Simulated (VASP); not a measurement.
# Cr (Fm-3m) in VASP: a series of runs, part 2 of 2

VASP 6.6.1.

## (3) Relaxation of cell and atoms, PBE

This run uses another cell than the first one, of 11.93 Å³/atom.

INCAR

```
  PREC = Accurate
  ENCUT = 600
  EDIFF = 1E-6
  ISMEAR = 0
  SIGMA = 0.1
  LREAL = False
  LASPH = True
  NELM = 80
  ALGO = Normal
  ISIF = 3
  LWAVE = False
  LCHARG = False
  GGA = PE
  IBRION = 2
  NSW = 100
  EDIFFG = -0.01
```

KPOINTS

```
regular mesh
0
Gamma
  26 26 26
```

POSCAR

```
Cr
1.0
    0.0000000000      1.8138036700      1.8138036700
    1.8138036700      0.0000000000      1.8138036700
    1.8138036700      1.8138036700      0.0000000000
Cr
1
Direct
    0.0000000000      0.0000000000      0.0000000000
```

Potentials or basis: VASP PAW PBE potentials, release 64 (Cr_pv).

On the command line:

```console
$ cat potpaw_PBE.64/Cr_pv/POTCAR > POTCAR
$ mpirun -np 1 vasp_std > vasp.out
```

OUTCAR:

```text
PREC = Accurate
   ENCUT = 600
   EDIFF = 1E-6
   ISMEAR = 0
   LREAL = False
   LASPH = True
   NELM = 80
   ISIF = 3
   GGA = PE
   IBRION = 2
   NSW = 100
   EDIFFG = -0.01

 ion  position               nearest neighbor table
   1  0.000  0.000  0.000-

  LATTYP: Found a face centered cubic cell.
 ALAT       =     3.6276073400

  Lattice vectors:

 A1 = (   0.0000000000,   1.8138036700,   1.8138036700)
 A2 = (   1.8138036700,   0.0000000000,   1.8138036700)
 A3 = (   1.8138036700,   1.8138036700,   0.0000000000)

Analysis of symmetry for initial positions (statically):
=====================================================================
 Subroutine PRICEL returns:
 Original cell was already a primitive cell.

 Routine SETGRP: Setting up the symmetry group for a
 face centered cubic supercell.

 Subroutine GETGRP returns: Found 48 space group operations
 (whereof 48 operations were pure point group operations)
 out of a pool of 48 trial point group operations.

The static configuration has the point symmetry O_h .

Analysis of symmetry for dynamics (positions and initial velocities):
=====================================================================
 Subroutine PRICEL returns:
 Original cell was already a primitive cell.

 Routine SETGRP: Setting up the symmetry group for a
 face centered cubic supercell.

 Subroutine GETGRP returns: Found 48 space group operations
 (whereof 48 operations were pure point group operations)
 out of a pool of 48 trial point group operations.

The dynamic configuration has the point symmetry O_h .

 Subroutine INISYM returns: Found 48 space group operations
 (whereof 48 operations are pure point group operations),
 and found     1 'primitive' translations

----------------------------------------------------------------------------------------

                                     Primitive cell
[... 127 lines left out ...]

--------------------------------------- Ionic step        1  -------------------------------------------

 number of electron      12.0000009 magnetization

 Free energy of the ion-electron system (eV)
  ---------------------------------------------------
  ext. energy  EPLUGINS =         0.00000000
  ---------------------------------------------------
  free energy    TOTEN  =        -9.12661969 eV

  energy without entropy =       -9.11712112  energy(sigma->0) =       -9.12187040

------------------------ aborting loop because EDIFF is reached ----------------------------------------

  FORCE on cell =-STRESS in cart. coord.  units (eV):
  Direction    XX          YY          ZZ          XY          YZ          ZX
  --------------------------------------------------------------------------------------
  -------------------------------------------------------------------------------------
  Total       -0.1170030     -0.1170030     -0.1170030      0.0000000     -0.0000000      0.0000000
  in kB      -15.7074929    -15.7074929    -15.7074929      0.0000000     -0.0000000      0.0000000
  external PRESSURE =     -15.7074929 kB  Pullay stress =       0.0000000 kB
[... 57 lines left out ...]
--------------------------------------- Ionic step        3  -------------------------------------------

 number of electron      12.0000010 magnetization

 Free energy of the ion-electron system (eV)
  ---------------------------------------------------
  ext. energy  EPLUGINS =         0.00000000
  ---------------------------------------------------
  free energy    TOTEN  =        -9.12701072 eV

  energy without entropy =       -9.11762373  energy(sigma->0) =       -9.12231722

 E-fermi :  10.3542     XC(G=0): -13.5084

 val. band max:       10.3528884930   @ k =  -0.4231   0.3462   0.0000
 cond. band min:      10.3546032039   @ k =  -0.3462   0.1538   0.0000
 fundamental gap:      0.0017147109
 Fermi energy:        10.3542444845

 k-point     1 :       0.0000    0.0000    0.0000
  band No.  band energies     occupation
      1     -32.0054      2.00000
      2     -32.0054      2.00000
      3     -32.0054      2.00000
      4       2.8513      2.00000
      5       9.9313      2.00000
      6       9.9313      2.00000
      7       9.9313      2.00000
      8      11.6934      0.00000
      9      11.6934      0.00000
     10      17.8860      0.00000
[... 287 lines left out ...]
 k-point    24 :       0.3846    0.0385    0.0000
  band No.  band energies     occupation
      1     -32.7232      2.00000
      2     -32.1067      2.00000
      3     -32.0994      2.00000
      4       6.2829      2.00000
      5       9.8352      2.00000
      6       9.9716      2.00000
      7      10.0078      2.00000
      8      12.4965      0.00000
      9      12.6119      0.00000
     10      17.8830      0.00000

 [... further k-points ...]

------------------------ aborting loop because EDIFF is reached ----------------------------------------

  FORCE on cell =-STRESS in cart. coord.  units (eV):
  Direction    XX          YY          ZZ          XY          YZ          ZX
  --------------------------------------------------------------------------------------
  -------------------------------------------------------------------------------------
  Total        0.0070800      0.0070800      0.0070800      0.0000000      0.0000000      0.0000000
  in kB        0.9568473      0.9568473      0.9568473      0.0000000      0.0000000      0.0000000
  external PRESSURE =       0.9568473 kB  Pullay stress =       0.0000000 kB
[... 16 lines left out ...]
  FREE ENERGIE OF THE ION-ELECTRON SYSTEM (eV)
  ---------------------------------------------------
  free  energy   TOTEN  =        -9.1270107246 eV

  energy  without entropy=       -9.1176237250  energy(sigma->0) =       -9.12231722

 reached required accuracy - stopping structural energy minimisation
```

It took 2.7 min on 1 thread of Intel Xeon 8259CL, shared host; peak memory 0.2 GiB.

What came out:

```
Free energy                           : -9.1270 eV
Relaxed volume                        : 11.85 Å³/atom
Relaxed cell                          : a = 2.559 Å, b = 2.559 Å, c = 2.559 Å, α = 60.00°, β = 60.00°, γ = 60.00°
Space group after relaxing (to 0.1 Å) : Fm-3m (No. 225)
Energy gained by relaxing             : 0.4 meV/atom
Ionic steps                           : 3
Pressure after relaxing               : 0.1 GPa
Band gap on the k mesh                : zero (bands 6 and 7 overlap by 2.93 eV)
```

Step by step:
| step | energy change (eV) | largest force (eV/Å) | pressure (GPa) | volume (Å³) |
| --- | --- | --- | --- | --- |
| 1 | 0.0000 | 0.0000 | -1.57 | 11.93 |
| 2 | 0.0005 | 0.0000 | 2.50 | 11.73 |
| 3 | -0.0004 | 0.0000 | 0.10 | 11.85 |

Final structure:
```cif
data_structure
_symmetry_space_group_name_H-M 'P 1'
_symmetry_Int_Tables_number 1
_cell_length_a 2.5594
_cell_length_b 2.5594
_cell_length_c 2.5594
_cell_angle_alpha 60.000
_cell_angle_beta 60.000
_cell_angle_gamma 60.000
_cell_volume 11.85
loop_
_atom_site_label
_atom_site_type_symbol
_atom_site_fract_x
_atom_site_fract_y
_atom_site_fract_z
_atom_site_occupancy
Cr1 Cr 0.00000 0.00000 0.00000 1
```

Caveat: the run has no spin polarisation. Spin polarisation is off, so any magnetic state and its effect on volume and gap are missing.
